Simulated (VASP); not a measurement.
# BP in VASP: further runs

BP is run at these levels: PBE+D3(BJ); tasks: single point.

Program: VASP 6.6.1. These are calculated values, not measurements. Logs are shortened: lines on timing, memory, paths and dates and some standing lists are left out, and cuts for length are marked.

**1. The cell of the first run**

The cell holds a slab with vacuum, 4 atoms: a = 3.206 Å, b = 3.206 Å, c = 17.500 Å, α = 90.00°, β = 90.00°, γ = 120.00°.

**2. Single point, PBE+D3(BJ) (layers slid over each other)**

Input file INCAR:

```
SYSTEM = BP
PREC = Accurate
ENCUT = 420
EDIFF = 1E-6
ISMEAR = 0
SIGMA = 0.05
LREAL = .False.
LASPH = .True.
NELM = 120
ALGO = Normal
ISIF = 2
LWAVE = .False.
LCHARG = .True.
LDIPOL = .True.
IDIPOL = 3
DIPOL = 0.5 0.5 0.342
GGA = PE
IVDW = 12
LELF = .True.
LVHAR = .True.
LVACPOTAV = .True.
NBANDS = 16
GGA_COMPAT = .False.
NELMDL = -8
```

Input file KPOINTS:

```
regular mesh
0
Gamma
  9 9 1
  0 0 0
```

Input file POSCAR:

```
BP
1.0
    3.2059829824      0.0000000000      0.0000000000
   -1.6029914912      2.7764627069      0.0000000000
    0.0000000000      0.0000000000     17.5000000000
B P
2 2
Direct
    0.3333333333      0.6666666667      0.2571428571
    1.2222222222     -0.2222222222      0.4274285714
    0.6666666667      0.3333333333      0.2571428571
    1.5555555556     -0.5555555556      0.4274285714
```

Potentials or basis: VASP PAW PBE potentials, release 64 (B, P).

Command:

```
> cat potpaw_PBE.64/B/POTCAR potpaw_PBE.64/P/POTCAR > POTCAR
> mpirun -np 1 vasp_std > vasp.out
```

OUTCAR:

```text
SYSTEM = BP
   PREC = Accurate
   ENCUT = 420
   EDIFF = 1E-6
   ISMEAR = 0
   LREAL = .False.
   LASPH = .True.
   NELM = 120
   ISIF = 2
   GGA = PE
   IVDW = 12
   NELMDL = -8
 IVDW          = 12

 ion  position               nearest neighbor table
   1  0.333  0.667  0.257-   3 1.85   3 1.85   3 1.85
   2  0.222  0.778  0.427-   4 1.85   4 1.85   4 1.85
   3  0.667  0.333  0.257-   1 1.85   1 1.85   1 1.85
   4  0.556  0.444  0.427-   2 1.85   2 1.85   2 1.85

  LATTYP: Found a hexagonal cell.
 ALAT       =     3.2059829824
 C/A-ratio  =     5.4585442581

  Lattice vectors:

 A1 = (   3.2059829824,   0.0000000000,   0.0000000000)
 A2 = (  -1.6029914912,   2.7764627069,   0.0000000000)
 A3 = (   0.0000000000,   0.0000000000,  17.5000000000)

Analysis of symmetry for initial positions (statically):
=====================================================================
 Subroutine PRICEL returns:
 Original cell was already a primitive cell.

 Routine SETGRP: Setting up the symmetry group for a
 hexagonal supercell.

 Subroutine GETGRP returns: Found  2 space group operations
 (whereof  2 operations were pure point group operations)
 out of a pool of 24 trial point group operations.

The static configuration has the point symmetry C_1h.

Analysis of symmetry for dynamics (positions and initial velocities):
=====================================================================
 Subroutine PRICEL returns:
 Original cell was already a primitive cell.

 Routine SETGRP: Setting up the symmetry group for a
 hexagonal supercell.

 Subroutine GETGRP returns: Found  2 space group operations
 (whereof  2 operations were pure point group operations)
 out of a pool of 24 trial point group operations.

The dynamic configuration has the point symmetry C_1h.

 Subroutine INISYM returns: Found  2 space group operations
 (whereof  2 operations are pure point group operations),
 and found     1 'primitive' translations

----------------------------------------------------------------------------------------

                                     Primitive cell

  volume of cell :     155.7726

  direct lattice vectors                    reciprocal lattice vectors
     3.205982982  0.000000000  0.000000000     0.311916815  0.180085257  0.000000000
    -1.602991491  2.776462707  0.000000000     0.000000000  0.360170514  0.000000000
     0.000000000  0.000000000 17.500000000     0.000000000  0.000000000  0.057142857

  length of vectors
     3.205982982  3.205982982 17.500000000     0.360170514  0.360170514  0.057142857

  position of ions in fractional coordinates (direct lattice)
     0.333333333  0.666666667  0.257142857
     0.222222222  0.777777778  0.427428571
     0.666666667  0.333333333  0.257142857
     0.555555556  0.444444444  0.427428571

  ion indices of the primitive-cell ions
   primitive index   ion index
                 1           1
                 2           2
                 3           3
                 4           4

----------------------------------------------------------------------------------------

 KPOINTS: regular mesh

Automatic generation of k-mesh.
 Grid dimensions read from file:
 generate k-points for:    9    9    1

 Generating k-lattice:

  Cartesian coordinates                     Fractional coordinates (reciprocal lattice)
     0.034657424  0.020009473  0.000000000     0.111111111 -0.000000000  0.000000000
     0.000000000  0.040018946  0.000000000     0.000000000  0.111111111  0.000000000
     0.000000000  0.000000000  0.057142857     0.000000000  0.000000000  1.000000000

  Length of vectors
     0.040018946  0.040018946  0.057142857

  Shift w.r.t. Gamma in fractional coordinates (k-lattice)
     0.000000000  0.000000000  0.000000000

 Subroutine IBZKPT returns following result:
 ===========================================

 Found     25 irreducible k-points:

 Following reciprocal coordinates:
            Coordinates               Weight
  0.000000  0.000000  0.000000      1.000000
  0.111111 -0.000000  0.000000      4.000000
 -0.111111  0.111111  0.000000      2.000000
  0.222222 -0.000000  0.000000      4.000000
 -0.222222  0.222222  0.000000      2.000000
  0.333333 -0.000000  0.000000      4.000000
[... 16 lines left out ...]
 -0.222222 -0.444444  0.000000      4.000000
  0.444444  0.333333  0.000000      4.000000
   k-points           NKPTS =     25   k-points in BZ     NKDIM =     25   number of bands    NBANDS=     16
   number of dos      NEDOS =    301   number of ions     NIONS =      4
   total plane-waves  NPLWV =  69120
   dimension x,y,z NGX =    24 NGY =   24 NGZ =  120
   dimension x,y,z NGXF=    48 NGYF=   48 NGZF=  240
   ions per type =               2   2
   NGX,Y,Z   is equivalent  to a cutoff of  12.45, 12.45, 11.40 a.u.
   NGXF,Y,Z  is equivalent  to a cutoff of  24.89, 24.89, 22.80 a.u.
 SYSTEM =  BP
   PREC   = accura    normal or accurate (medium, high low for compatibility)
   ISTART =      0    job   : 0-new  1-cont  2-samecut
   ICHARG =      2    charge: 1-file 2-atom 10-const
   ISPIN  =      1    spin polarized calculation?
   LNONCOLLINEAR =      F non collinear calculations
   LSORBIT =      F    spin-orbit coupling
   LASPH  =      T    aspherical Exc in radial PAW
   ENCUT  =  420.0 eV  30.87 Ry    5.56 a.u.   5.36  5.36 29.24*2*pi/ulx,y,z
   NELM   =    120;   NELMIN=  2; NELMDL= -8     # of ELM steps
   EDIFF  = 0.1E-05   stopping-criterion for ELM
   LREAL  =      F    real-space projection
[... 7 lines left out ...]
   TEBEG  =    0.0;   TEEND  =   0.0 temperature during run
   PSTRESS=    0.0 pullay stress
   NELECT =      16.0000    total number of electrons
   NUPDOWN=      -1.0000    fix difference up-down
   EMIN   =  10.00;   EMAX   =-10.00  energy-range for DOS
   EFERMI =   0.00;   METHOD = LEGACY
   ISMEAR =     0;   SIGMA  =   0.05  broadening in eV -4-tet -1-fermi 0-gaus
   EFERMI_NEDOS =   21; number of points for ismear=-14 and -15
   IALGO  =     38    algorithm
   IMIX   =      4    mixing-type and parameters
     AMIX     =   0.40;   BMIX     =  1.00
     AMIX_MAG =   1.60;   BMIX_MAG =  1.00
  volume/ion in A,a.u.               =      38.94       262.80
  Fermi-wavevector in a.u.,A,eV,Ry     =   0.766686  1.448827  7.997615  0.587808
  Thomas-Fermi vector in A             =   1.867079
   LORBIT       =      0    0 simple, 1 ext, 2 COOP (PROOUT), +10 PAW based schemes
   GGA     = PE    functional components
   LHFCALC =     F    Hartree Fock is set to
   AEXX    =    0.0000 exact exchange contribution
   IVDW    =    12    specifies the selected vdW correction
   LEPSILON=     F    determine dielectric tensor
   LRPA    =     F    only Hartree local field effects (RPA)
 non-spin polarized calculation
 Gauss-broadening in eV      SIGMA  =   0.05
  energy-cutoff  :      420.00
  volume of cell :      155.77
 maximum number of plane-waves:      3119
 NGX is ok and might be reduce to    24
   NGX = 11   NGY = 11   NGZ = 59

 dipolmoment           0.000000      0.000000      0.003161 electrons x Angstroem

 number of electron      16.0000001 magnetization

 dipolmoment           0.000000      0.000000     -0.000902 electrons x Angstroem

 Free energy of the ion-electron system (eV)
  ---------------------------------------------------
  ext. energy  EPLUGINS =         0.00000000
  ---------------------------------------------------
  free energy    TOTEN  =       -23.89685248 eV

  energy without entropy =      -23.89685248  energy(sigma->0) =      -23.89685248

 E-fermi :  -1.0383     XC(G=0):  -4.2128

 val. band max:       -1.2249920041   @ k =  -0.2222  -0.4444   0.0000
 cond. band min:      -0.8515110240   @ k =  -0.2222  -0.4444   0.0000
 fundamental gap:      0.3734809802
 Fermi energy:        -1.0382700920

 k-point     1 :       0.0000    0.0000    0.0000
  band No.  band energies     occupation
      1     -15.7433      2.00000
      2     -14.9548      2.00000
      3      -6.9855      2.00000
      4      -4.2198      2.00000
      5      -3.3471      2.00000
      6      -3.3003      2.00000
[... 8 lines left out ...]
     15       3.5838      0.00000
     16       4.2682      0.00000

 k-point     2 :       0.1111   -0.0000    0.0000
  band No.  band energies     occupation
      1     -15.5527      2.00000
      2     -14.7687      2.00000
      3      -6.7810      2.00000
      4      -4.3222      2.00000
      5      -4.0382      2.00000
      6      -3.9651      2.00000
[... 8 lines left out ...]
     15       4.1831      0.00000
     16       4.6330      0.00000

 k-point     3 :      -0.1111    0.1111    0.0000
  band No.  band energies     occupation
      1     -15.5523      2.00000
      2     -14.7690      2.00000
      3      -6.7800      2.00000
      4      -4.3299      2.00000
      5      -4.0212      2.00000
      6      -3.9733      2.00000
[... 8 lines left out ...]
     15       4.2025      0.00000
     16       4.6622      0.00000

 k-point     4 :       0.2222   -0.0000    0.0000
  band No.  band energies     occupation
      1     -14.9911      2.00000
      2     -14.2206      2.00000
      3      -6.3120      2.00000
      4      -6.1700      2.00000
      5      -5.8063      2.00000
      6      -4.3603      2.00000
[... 8 lines left out ...]
     15       5.0409      0.00000
     16       5.6023      0.00000

 k-point     5 :      -0.2222    0.2222    0.0000
  band No.  band energies     occupation
      1     -14.9889      2.00000
      2     -14.2223      2.00000
      3      -6.3119      2.00000
      4      -6.1891      2.00000
      5      -5.7857      2.00000
      6      -4.4299      2.00000
[... 8 lines left out ...]
     15       5.1828      0.00000
     16       5.5059      0.00000

 k-point     6 :       0.3333   -0.0000    0.0000
  band No.  band energies     occupation
      1     -14.1046      2.00000
      2     -13.3583      2.00000
      3      -8.3575      2.00000
      4      -7.7795      2.00000
      5      -5.2207      2.00000
      6      -4.9624      2.00000
[... 8 lines left out ...]
     15       6.1819      0.00000
     16       7.5774      0.00000
[... 267 lines left out ...]
 k-point    21 :      -0.2222    0.4444    0.0000
  band No.  band energies     occupation
      1     -13.5909      2.00000
      2     -12.8734      2.00000
      3      -8.5434      2.00000
      4      -7.9722      2.00000
      5      -6.7021      2.00000
      6      -6.2766      2.00000
[... 8 lines left out ...]
     15       5.7358      0.00000
     16       5.9662      0.00000

 k-point    22 :       0.3333    0.2222    0.0000
  band No.  band energies     occupation
      1     -12.6770      2.00000
      2     -11.9898      2.00000
      3      -9.6733      2.00000
      4      -9.1075      2.00000
      5      -7.3764      2.00000
      6      -6.9529      2.00000
[... 8 lines left out ...]
     15       6.6803      0.00000
     16       7.4922      0.00000

 k-point    23 :      -0.2222   -0.4444    0.0000
  band No.  band energies     occupation
      1     -12.6683      2.00000
      2     -11.9994      2.00000
      3      -9.6868      2.00000
      4      -9.0892      2.00000
      5      -7.3925      2.00000
      6      -6.9414      2.00000
[... 8 lines left out ...]
     15       6.7006      0.00000
     16       7.4001      0.00000

 k-point    24 :       0.4444    0.3333    0.0000
  band No.  band energies     occupation
      1     -12.6506      2.00000
      2     -12.0226      2.00000
      3      -9.6684      2.00000
      4      -9.1065      2.00000
      5      -7.4024      2.00000
      6      -6.9258      2.00000
[... 8 lines left out ...]
     15       6.7576      0.00000
     16       7.4108      0.00000

 [... further k-points ...]

------------------------ aborting loop because EDIFF is reached ----------------------------------------

 Edisp (eV)   -0.80704

 E8    (eV) :    -0.3097

  FORCE on cell =-STRESS in cart. coord.  units (eV):
  Direction    XX          YY          ZZ          XY          YZ          ZX
  --------------------------------------------------------------------------------------
  -------------------------------------------------------------------------------------
  Total      -0.43930    -0.56685     1.88486    -0.11045     0.46848    -0.81144
  in kB      -4.51840    -5.83021    19.38644    -1.13605     4.81853    -8.34594
  external pressure =        3.01 kB  Pullay stress =        0.00 kB

 VOLUME and BASIS-vectors are now :
 -----------------------------------------------------------------------------
  energy-cutoff  :      420.00
  volume of cell :      155.77
      direct lattice vectors                 reciprocal lattice vectors
     3.205982982  0.000000000  0.000000000     0.311916815  0.180085257  0.000000000
    -1.602991491  2.776462707  0.000000000     0.000000000  0.360170514  0.000000000
     0.000000000  0.000000000 17.500000000     0.000000000  0.000000000  0.057142857

 POSITION                                       TOTAL-FORCE (eV/Angst)
 -----------------------------------------------------------------------------------
     -0.00000      1.85098      4.50000        -0.203994      0.117776     -0.194362
     -0.53433      2.15947      7.48000         0.175863     -0.101535      0.291688
      1.60299      0.92549      4.50000         0.476289     -0.274985     -0.443395
      1.06866      1.23398      7.48000        -0.448158      0.258744      0.346069
 -----------------------------------------------------------------------------------
    total drift:                               -0.000005      0.000003     -0.000237

  FREE ENERGIE OF THE ION-ELECTRON SYSTEM (eV)
  ---------------------------------------------------
  free  energy   TOTEN  =       -24.7038894812 eV

  energy  without entropy=      -24.7038894787  energy(sigma->0) =      -24.70388948

 vacuum level on the upper side and lower side of the slab         3.735         3.753
```

Wall time 66 s (1 thread of Intel Xeon 8481C, shared host); peak memory 0.26 GiB.

What came out:

| Quantity | Value |
| --- | --- |
| Free energy | -24.7039 eV |
| Largest force | 0.706 eV/Å |
| Band gap on the k mesh | 0.37 eV |
| Dispersion energy per atom | -0.202 eV |

Forces on the atoms (eV/Å):
```
B   -0.204  0.118 -0.194
B    0.176 -0.102  0.292
P    0.476 -0.275 -0.443
P   -0.448  0.259  0.346
```

Caveat: the cell differs from its parent crystal (layers slid over each other); semilocal functionals underestimate gaps, and a narrow one can read as zero.

**3. Single point, PBE+D3(BJ) (layers slid over each other)**

Input file INCAR:

```
SYSTEM = BP
ALGO = Normal
DIPOL = 0.5 0.5 0.357
EDIFF = 1E-6
ENCUT = 420
GGA = PE
GGA_COMPAT = .False.
IDIPOL = 3
ISIF = 2
ISMEAR = 0
IVDW = 12
LASPH = .True.
LCHARG = .False.
LDIPOL = .True.
LREAL = .False.
LWAVE = .False.
NBANDS = 16
NELM = 120
NELMDL = -8
PREC = Accurate
SIGMA = 0.05
```

Input file KPOINTS:

```
k-points
0
Gamma
  9 9 1
  0 0 0
```

Input file POSCAR:

```
BP
1.0
    3.2059829824      0.0000000000      0.0000000000
   -1.6029914912      2.7764627069      0.0000000000
    0.0000000000      0.0000000000     17.5000000000
B P
2 2
Direct
    0.3333333333      0.6666666667      0.2571428571
    0.5555555556      0.4444444444      0.4571428571
    0.6666666667      0.3333333333      0.2571428571
    0.8888888889      0.1111111111      0.4571428571
```

Potentials or basis: VASP PAW PBE potentials, release 64 (B, P).

Command:

```
> cat potpaw_PBE.64/B/POTCAR potpaw_PBE.64/P/POTCAR > POTCAR
> mpirun -np 1 vasp_std > vasp.out
```

It took 78 s on 1 thread of Intel Xeon 8481C, shared host; peak memory 0.26 GiB.

The run converged. Its results:

| Item | Value |
| --- | --- |
| Free energy | -25.0049 eV |
| Largest force | 0.144 eV/Å |
| Band gap on the k mesh | 0.68 eV |
| Dispersion energy per atom | -0.182 eV |

Forces on the atoms (eV/Å):
```
B    0.045 -0.026 -0.064
B   -0.049  0.028  0.001
P   -0.107  0.062 -0.005
P    0.110 -0.064  0.068
```

Levels at points of the mesh, in eV from the valence-band top:
```csv
k point,band 6,band 7,band 8,band 9,band 10,band 11
"(0.00, 0.00, 0.00)",-1.78,-1.67,-1.66,3.76,4.50,4.54
```

Caveat: the cell differs from its parent crystal (layers slid over each other); semilocal functionals underestimate gaps, and a narrow one can read as zero.

[end of part 1 of 2]
